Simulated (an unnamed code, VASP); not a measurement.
## In2SbSe3: VASP beside the unnamed code

```xyz
6
Lattice="6.4869 0.0000 0.0000 -3.2434 5.6178 0.0000 0.0000 0.0000 4.3926" Properties=species:S:1:pos:R:3 pbc="T T T"
In    0.0000    3.7452    0.0000
In    3.2434    1.8726    0.0000
Sb    0.0000    0.0000    0.0000
Se    3.2434    0.0000    2.1963
Se   -1.6217    2.8089    2.1963
Se    1.6217    2.8089    2.1963
```

Change from the starting cell: species swapped into the LaGe2Ir3 type (P6/mmm, No. 191).

Alike in both runs: task relaxation of cell and atoms; functional PBE; k mesh 6 × 6 × 8; occupations gaussian, width 0.1 eV; no spin polarisation.

|  | VASP | unnamed code |
| --- | --- | --- |
| version | VASP 6.6.1 | unnamed code |
| potentials or method | VASP PAW PBE potentials, release 64 (In_d, Sb, Se) | scalar-relativistic, plane waves, PAW |
| plane-wave cutoff (eV) | 600 | 420 |
| valence electrons in the cell | 49 | 89 |

|  | VASP | unnamed code | unnamed code less VASP |
| --- | --- | --- | --- |
| gap on the k mesh at the Fermi level, each at its own relaxed structure (eV) | none | none | - |
| relaxed volume (Å³/atom) | 28.50 | 28.45 | -0.050 |
| relaxed length of the cell vector where the two differ most in proportion (Å) | 7.349 | 7.344 | -0.0053 |

A gap of «none» marks a metal or a gap that the smearing closes. VASP's potentials hold 49 valence electrons a cell and the unnamed code's 89, so a difference there can come from the potentials and not from the codes.

Spin-orbit coupling is off throughout.

How long it took:

- unnamed code: 58 s of wall time on 1 thread of an AMD EPYC 9R45 (Zen 5), started by `dft run input.yaml --threads 1 --pin off --max-ram 2560MiB --backend cpu --events-out ev --progress --plain --runs-dir out`.

Each time is that of a single run on a shared host, so it is rough. The unnamed code's time covers its whole relaxation, of 10 steps. The unnamed code was a development build.
